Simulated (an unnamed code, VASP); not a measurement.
**Two plane-wave programs on AlN**

INCAR

```
PREC = Accurate ; ENCUT = 520
EDIFF = 1E-6 ; ISMEAR = 0
SIGMA = 0.05 ; LREAL = F
LASPH = T ; NELM = 120
ALGO = Normal ; ISIF = 2
LWAVE = F ; LCHARG = F
LDIPOL = T ; IDIPOL = 3
DIPOL = 0.5 0.5 0.365 ; GGA = PE
IVDW = 12 ; NBANDS = 16
GGA_COMPAT = F ; NELMDL = -8
```

Contents of KPOINTS:

```
Automatic mesh
0
Gamma
  9 9 1
```

Contents of POSCAR:

```
AlN
1.0
    3.1210850460      0.0000000000      0.0000000000
   -1.5605425230      2.7029389372      0.0000000000
    0.0000000000      0.0000000000     17.5000000000
Al N
2 2
Direct
    0.3333333333      0.6666666667      0.2571428571
    0.6666666667      0.6666666667      0.4725714286
    0.6666666667      0.3333333333      0.2571428571
    1.0000000000      0.3333333333      0.4725714286
```

Input for the unnamed code:

```yaml
crystal:
  lattice:
    - [3.121085046, 0.0, 0.0]
    - [-1.560542523, 2.7029389372, 0.0]
    - [0.0, 0.0, 17.5]
  atoms:
    - { symbol: Al, position: [0.3333333333, 0.6666666667, 0.2571428571] }
    - { symbol: "N", position: [0.6666666667, 0.3333333333, 0.2571428571] }
    - { symbol: Al, position: [0.6666666667, 0.6666666667, 0.4725714286] }
    - { symbol: "N", position: [1.0, 0.3333333333, 0.4725714286] }
basis:
  ecutwfc: 420
kpoints:
  mp_grid: { grid: [9, 9, 1] }
hamiltonian:
  xc: pbe
  pseudopotentials: { kind: paw, paw: { folder: soft_1 } }
  dispersion: d3bj
scf:
  occupations: { method: gaussian, width: 0.05 }
output:
  forces: true
  eigenvalues: true
efield:
  axis: 3
  dipole_correction: true
  ramp_width: 0.04
```

Alike in both runs: task single point; functional PBE; dispersion D3(BJ); k mesh 9 × 9 × 1; occupations gaussian, width 0.05 eV; no spin polarisation.

|  | VASP | unnamed code |
| --- | --- | --- |
| version | VASP 6.6.1 | unnamed code |
| potentials or method | VASP PAW PBE potentials, release 64 (Al, N), cutoff 520 eV | scalar-relativistic, plane waves, PAW |
| valence electrons in the cell | 16 | 16 |

```tsv
	VASP	unnamed code	unnamed code less VASP
gap on the k mesh at the Fermi level (eV)	2.43	2.43	-0.002
least direct gap on the mesh (eV)	3.24	3.24	-0.004
rms of the force components (eV/Å)	0.059	0.059	-0.0001
```

How long it took:

|  | unnamed code | VASP |
| --- | --- | --- |
| wall time | 11 s | not given |
| run on | 1 thread | 1 core |
| processor | Arm Neoverse V1 | Intel Xeon Platinum 8488C (Sapphire Rapids) |
| launch command | `dft run input.yaml --threads 1 --pin off --max-ram 3072MiB --backend cpu --events-out ev --progress --plain --runs-dir out` | `mpirun -np 1 vasp_std > vasp.out` |

Each time is that of a single run on a shared host, so it is rough. A time includes anything else that the run computed. The unnamed code was a development build.
